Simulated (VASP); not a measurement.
# Mg3Sn2N2 (R-3m) in VASP: notebook, part 2 of 2

VASP 6.6.1. The steps go on from the part before.

### Step 3. Relaxation of cell and atoms, PBE

This run uses another cell than the first one, of 17.40 Å³/atom.

Contents of INCAR:

```
  PREC = Accurate
  ENCUT = 600
  EDIFF = 1E-6
  ISMEAR = 0
  SIGMA = 0.2
  LREAL = False
  LASPH = True
  NELM = 60
  ALGO = Normal
  ISIF = 3
  LWAVE = False
  LCHARG = False
  GGA = PE
  IBRION = 2
  NSW = 36
  EDIFFG = -0.08
```

Contents of KPOINTS:

```
regular mesh
0
Gamma
  4 4 4
```

Contents of POSCAR:

```
Mg3Sn2N2
1.0
    2.7750000000      1.6021470000      4.5666666700
   -2.7750000000      1.6021470000      4.5666666700
    0.0000000000     -3.2042939900      4.5666666700
Mg Sn N
3 2 2
Direct
    0.0000000000      0.0000000000      0.5000000000
    0.5000000000      0.0000000000      0.0000000000
    0.0000000000      0.5000000000      0.0000000000
    0.5000000000      0.5000000000      0.5000000000
    0.0000000000      0.0000000000      0.0000000000
    0.2820000000      0.2820000000      0.2820000000
    0.7180000000      0.7180000000      0.7180000000
```

Potentials or basis: VASP PAW PBE potentials, release 64 (Mg, Sn_d, N).

The run is started by

```sh
$ cat potpaw_PBE.64/Mg/POTCAR potpaw_PBE.64/Sn_d/POTCAR potpaw_PBE.64/N/POTCAR > POTCAR
$ mpirun -np 1 vasp_std > vasp.out
```

Wall time 5.3 min (1 thread of Intel Xeon 6975P-C (Granite Rapids), shared host); peak memory 0.37 GiB.

It converged, with:

```yaml
Free_energy: -26.0708 eV
Relaxed_volume: 20.70 Å³/atom
Relaxed_cell: a = 5.298 Å, b = 5.298 Å, c = 5.298 Å, α = 82.21°, β = 82.21°, γ = 82.21°
Space_group_after_relaxing_to_0.1_Å: R-3m (No. 166)
Energy_gained_by_relaxing: 316.1 meV/atom
Ionic_steps: 13
Pressure_after_relaxing: 0.1 GPa
Largest_force_after_relaxing: 0.043 eV/Å
Band_gap_on_the_k_mesh: zero (bands 22 and 23 overlap by 0.66 eV)
```

Forces on the atoms (eV/Å):
```
Mg   0.000  0.000  0.000
Mg   0.000  0.000  0.000
Mg   0.000  0.000  0.000
Sn   0.000  0.000  0.000
Sn   0.000  0.000  0.000
N    0.000  0.000 -0.043
N    0.000  0.000  0.043
```

Stress tensor (GPa, compression positive):
```
0.16 0.00 0.00
0.00 0.16 0.00
0.00 0.00 0.05
```

Step by step:
| step | energy change (eV) | largest force (eV/Å) | pressure (GPa) | volume (Å³) |
| --- | --- | --- | --- | --- |
| 1 | 0.0000 | 1.1989 | 5.22 | 121.82 |
| 2 | -0.5937 | 1.1002 | 0.25 | 131.89 |
| 3 | -0.7361 | 1.1435 | -1.87 | 138.27 |
| 4 | -0.8112 | 1.4995 | -4.83 | 151.16 |
| 5 | -1.4094 | 1.2091 | -2.51 | 147.00 |
| 6 | -1.8092 | 0.8913 | 8.64 | 130.96 |
| 7 | -1.9872 | 0.4898 | 1.55 | 139.35 |
| 8 | -2.0563 | 0.1505 | 3.24 | 136.81 |
| 9 | -2.0587 | 0.0296 | 4.22 | 135.48 |
| 10 | -2.0877 | 0.5832 | 1.28 | 145.07 |
| 11 | -2.1736 | 0.2558 | 2.30 | 140.90 |
| 12 | -2.2044 | 0.1658 | -0.80 | 146.88 |
| 13 | -2.2126 | 0.0431 | 0.12 | 144.93 |

Final structure:
```cif
data_structure
_symmetry_space_group_name_H-M 'P 1'
_symmetry_Int_Tables_number 1
_cell_length_a 5.2980
_cell_length_b 5.2980
_cell_length_c 5.2980
_cell_angle_alpha 82.205
_cell_angle_beta 82.205
_cell_angle_gamma 82.205
_cell_volume 144.93
loop_
_atom_site_label
_atom_site_type_symbol
_atom_site_fract_x
_atom_site_fract_y
_atom_site_fract_z
_atom_site_occupancy
Mg1 Mg 0.00000 0.00000 0.50000 1
Mg2 Mg 0.50000 0.00000 0.00000 1
Mg3 Mg 0.00000 0.50000 0.00000 1
Sn1 Sn 0.50000 0.50000 0.50000 1
Sn2 Sn 0.00000 0.00000 0.00000 1
N1 N 0.23715 0.23715 0.23715 1
N2 N 0.76285 0.76285 0.76285 1
```

Levels at points of the mesh, in eV from the Fermi level:
```tsv
k point	band 19	band 20	band 21	band 22	band 23	band 24	band 25	band 26
(0.00, 0.00, 0.00)	-2.63	-1.51	-1.51	-0.22	1.02	1.02	1.74	2.96
(0.50, 0.00, 0.00)	-2.29	-1.52	-1.44	-0.39	0.00	0.20	3.13	3.43
(0.50, 0.50, 0.00)	-1.96	-1.70	0.01	0.30	0.57	0.76	2.32	2.35
(0.50, 0.50, 0.50)	-2.39	-1.11	0.24	0.24	0.41	0.41	1.82	2.38
```

Caveat: the volume moved by over 15 % at a fixed basis, so the end points are rough; spin-orbit coupling is left out, which moves the levels of the heavy elements; the relaxation stopped at a loose force limit of 0.08 eV/Å, so its end isn't a converged minimum.

### Step 4. Relaxation of cell and atoms, PBE

This run uses another cell than the first one, of 17.44 Å³/atom.

Contents of INCAR:

```
SYSTEM = Mg3Sn2N2
PREC = Accurate ; ENCUT = 600
EDIFF = 1E-6 ; ISMEAR = 0
SIGMA = 0.2 ; LREAL = .FALSE.
LASPH = .TRUE. ; NELM = 100
ALGO = Normal ; ISIF = 3
LWAVE = .FALSE. ; LCHARG = .FALSE.
GGA = PE ; IBRION = 2
NSW = 36 ; EDIFFG = -0.08
```

Contents of KPOINTS:

```
Automatic mesh
0
G
  4 4 4
  0 0 0
```

Contents of POSCAR:

```
Mg3Sn2N2
1.0
    2.8078991300      1.6211413200      4.4691211900
   -2.8078991300      1.6211413200      4.4691211900
    0.0000000000     -3.2422826300      4.4691211900
Mg Sn N
3 2 2
Direct
    0.0000000000      0.0000000000      0.5000000000
    0.5000000000      0.0000000000      0.0000000000
    0.0000000000      0.5000000000      0.0000000000
    0.2401300100      0.2401300100      0.2401300100
    0.7598699900      0.7598699900      0.7598699900
    0.0000000000      0.0000000000      0.0000000000
    0.5000000000      0.5000000000      0.5000000000
```

The run is started by

```sh
$ cat potpaw_PBE.64/Mg/POTCAR potpaw_PBE.64/Sn_d/POTCAR potpaw_PBE.64/N/POTCAR > POTCAR
$ mpirun -np 1 vasp_std > vasp.out
```

Wall time 8.3 min (1 thread of Intel Xeon 6975P-C (Granite Rapids), shared host); peak memory 0.38 GiB.

It converged, with:

```yaml
Free_energy: -24.8272 eV
Relaxed_volume: 17.50 Å³/atom
Relaxed_cell: a = 5.553 Å, b = 5.553 Å, c = 5.553 Å, α = 60.54°, β = 60.54°, γ = 60.54°
Space_group_after_relaxing_to_0.1_Å: R-3m (No. 166)
Energy_gained_by_relaxing: 4667.6 meV/atom
Ionic_steps: 16
Pressure_after_relaxing: 0.1 GPa
Largest_force_after_relaxing: 0.053 eV/Å
Band_gap_on_the_k_mesh: zero (bands 22 and 23 overlap by 2.28 eV)
```

Forces in eV/Å, atoms in the order of the input:
```
Mg   0.000  0.000  0.000
Mg   0.000  0.000  0.000
Mg   0.000  0.000  0.000
Sn   0.000  0.000  0.053
Sn   0.000  0.000 -0.053
N    0.000  0.000  0.000
N    0.000  0.000  0.000
```

Step by step:
```tsv
step	energy change (eV)	largest force (eV/Å)	pressure (GPa)	volume (Å³)
1	0.0000	26.1909	71.75	122.06
2	-21.1477	1.3311	-9.41	316.74
3	-25.6181	2.4593	-7.52	208.74
4	-25.6583	2.6545	-7.14	205.31
5	-25.6684	3.2902	-5.90	196.01
6	-27.6488	3.8486	-6.50	173.57
7	-32.1703	1.1759	6.51	116.54
8	-32.1406	2.5116	2.49	121.75
9	-32.1884	1.6563	5.13	118.11
10	-32.2005	3.2974	4.86	123.62
11	-32.4213	0.8454	4.33	120.86
12	-32.5400	0.3302	-3.74	133.35
13	-32.6055	0.0356	-1.20	128.34
14	-32.6398	0.0550	-0.80	126.23
15	-32.6677	0.1646	0.46	121.87
16	-32.6729	0.0530	0.09	122.52
```

Final structure:
```yaml
crystal:
  lattice:
    - [2.79877, 1.61587, 4.51515]
    - [-2.79877, 1.61587, 4.51515]
    - [0.00000, -3.23174, 4.51515]
  atoms:
    - { symbol: Mg, position: [0.00000, 0.00000, 0.50000] }
    - { symbol: Mg, position: [0.50000, 0.00000, 0.00000] }
    - { symbol: Mg, position: [0.00000, 0.50000, 0.00000] }
    - { symbol: Sn, position: [0.34516, 0.34516, 0.34516] }
    - { symbol: Sn, position: [0.65484, 0.65484, 0.65484] }
    - { symbol: N, position: [0.00000, 0.00000, 0.00000] }
    - { symbol: N, position: [0.50000, 0.50000, 0.50000] }
```

Levels at points of the mesh, in eV from the Fermi level:
```tsv
k point	band 18	band 19	band 20	band 21	band 22	band 23	band 24	band 25	band 26
(0.00, 0.00, 0.00)	-2.73	-2.31	-2.31	-2.09	-1.94	-1.94	2.01	2.01	3.47
(0.50, 0.00, 0.00)	-3.29	-2.87	-1.23	-0.24	0.06	0.14	0.80	1.36	1.65
(0.50, 0.50, 0.00)	-2.67	-2.27	-1.82	-0.97	0.34	0.87	1.20	2.03	2.70
(0.50, 0.50, 0.50)	-3.18	-2.77	-2.77	-0.29	-0.29	-0.04	0.69	2.02	2.02
```

Caveat: spin-orbit coupling is left out, which moves the levels of the heavy elements; the relaxation stopped at a loose force limit of 0.08 eV/Å, so its end isn't a converged minimum.

### Step 5. Overview

```csv
cell,gap on the mesh (eV),pressure (GPa),relaxed volume (Å³/atom),largest force (eV/Å)
"relaxed from a = 5.477 Å, angles 58.3°, 7 atoms, atomic positions A",none,0.2,20.66,0.07
"relaxed from a = 5.579 Å, angles 59.7°, 7 atoms, atomic positions B",none,0.1,20.70,0.04
"relaxed from a = 5.521 Å, angles 61.1°, 7 atoms, atomic positions C",none,0.1,17.50,0.05
```

Alike in all rows: task relaxation of cell and atoms; level PBE; potentials or basis VASP PAW PBE potentials, release 64 (Mg, Sn_d, N); no spin polarisation; k mesh 4 × 4 × 4; cutoff (eV) 600; smearing gaussian 0.2 eV.

Caveats: spin-orbit coupling is left out, which moves the levels of the heavy elements; the relaxation stopped at a loose force limit of 0.08 eV/Å, so its end isn't a converged minimum; the volume moved by over 15 % at a fixed basis, so the end points are rough (at least some runs).

Total energies depend on the potentials used, so only differences within one code and one set of settings carry meaning.
